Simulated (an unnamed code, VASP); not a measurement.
## Two plane-wave programs on As

```
As
1.0
    -1.75825    1.75825    1.75825
     1.75825   -1.75825    1.75825
     1.75825    1.75825   -1.75825
As
1
Direct
  0.00000 0.00000 0.00000
```

Alike in both runs: task single point; functional r2SCAN; k mesh 8 × 8 × 8; occupations gaussian, width 0.1 eV; no spin polarisation.

```csv
,VASP,unnamed code
version,VASP 6.6.1,unnamed code
potentials or method,"VASP PAW PBE potentials, release 64 (As)","scalar-relativistic, plane waves, PAW"
plane-wave cutoff (eV),520,500
valence electrons in the cell,5,15
```

```csv
,VASP,unnamed code,unnamed code less VASP
gap on the k mesh at the Fermi level (eV),none,none,-
pressure (GPa),-9.1,-9.0,+0.11
```

VASP's potentials were made for PBE, not for r2SCAN. A gap of «none» marks a metal or a gap that the smearing closes. The functional is the same, so the differences come from potentials, cutoffs and numerics. VASP's potentials hold 5 valence electrons a cell and the unnamed code's 15, so a difference there can come from the potentials and not from the codes.
